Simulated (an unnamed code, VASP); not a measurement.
PbSe in VASP and in the unnamed code

```
Pb Se
1.0
     0.00000    3.10813    3.10813
     3.10813    0.00000    3.10813
     3.10813    3.10813    0.00000
Pb Se
1 1
Direct
  0.50000 0.50000 0.50000
  0.00000 0.00000 0.00000
```

Alike in both runs: task single point; functional PBE; k mesh 6 × 6 × 6; occupations gaussian, width 0.05 eV; no spin polarisation.

```csv
,VASP,unnamed code
version,VASP 6.6.1,unnamed code
potentials or method,"VASP PAW PBE potentials, release 64 (Pb_d, Se)","scalar-relativistic, plane waves, PAW"
plane-wave cutoff (eV),520,420
valence electrons in the cell,20,30
```

```csv
,VASP,unnamed code,unnamed code less VASP
gap on the k mesh at the Fermi level (eV),0.44,0.43,-0.005
least direct gap on the mesh (eV),0.44,0.43,-0.005
pressure (GPa),0.0,0.0,+0.02
```

VASP's potentials hold 20 valence electrons a cell and the unnamed code's 30, so a difference there can come from the potentials and not from the codes.

Neither program's run includes spin-orbit coupling.

How long it took:

|  | VASP | unnamed code |
| --- | --- | --- |
| wall time | not given | 1.1 s |
| run on | 1 core | 2 threads |
| processor | Intel Xeon 6975P-C (Granite Rapids) | Arm Neoverse V1 |
| launch command | `mpirun -np 1 vasp_std > vasp.out` | `dft run input.yaml --threads 2 --pin off --max-ram 2662MiB --backend cpu --events-out ev --progress --plain --runs-dir out` |

Each time is that of a single run on a host shared with other jobs, which can slow it. A time includes anything else that the run computed. The unnamed code was a development build.
